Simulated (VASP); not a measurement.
**AlPt: single point with PBE**

AlPt:

```xyz
2
Lattice="0.0000 2.5683 2.5683 2.5683 0.0000 2.5683 2.5683 2.5683 0.0000" Properties=species:S:1:pos:R:3 pbc="T T T"
Al    2.5683    2.5683    2.5683
Pt    0.0000    0.0000    0.0000
```

The cell was generated, and may not be a known phase.

* Program: VASP 6.6.1
* Task: single point
* Functional: PBE
* Potentials or basis: VASP PAW PBE potentials, release 64 (Al, Pt)
* Cutoff: 500 eV
* k mesh: 18 × 18 × 18
* Occupations: gaussian, width 0.1 eV
* Spin: no spin polarisation

```
Pressure               : -0.1 GPa
Band gap on the k mesh : zero (an odd number of electrons rules out a gap without spin polarisation)
```

Levels at points of the mesh, in eV from the Fermi level:
```
           k point  band 3  band 4  band 5  band 6  band 7  band 8  band 9  band 10
(0.00, 0.00, 0.00)   -3.34   -3.34   -3.24   -3.24    5.55    5.55    5.55     9.91
(0.50, 0.00, 0.00)   -4.06   -4.06   -2.12   -2.12   -1.12    6.73    6.73     6.84
(0.50, 0.50, 0.00)   -2.86   -2.68   -1.78   -1.78   -0.74    1.57    1.57     5.98
```

Wall time 110 s on 1 thread of Intel Xeon 8259CL (shared host), peak memory 0.23 GiB.

Caveat: spin-orbit coupling is left out, which moves the levels of the heavy elements.
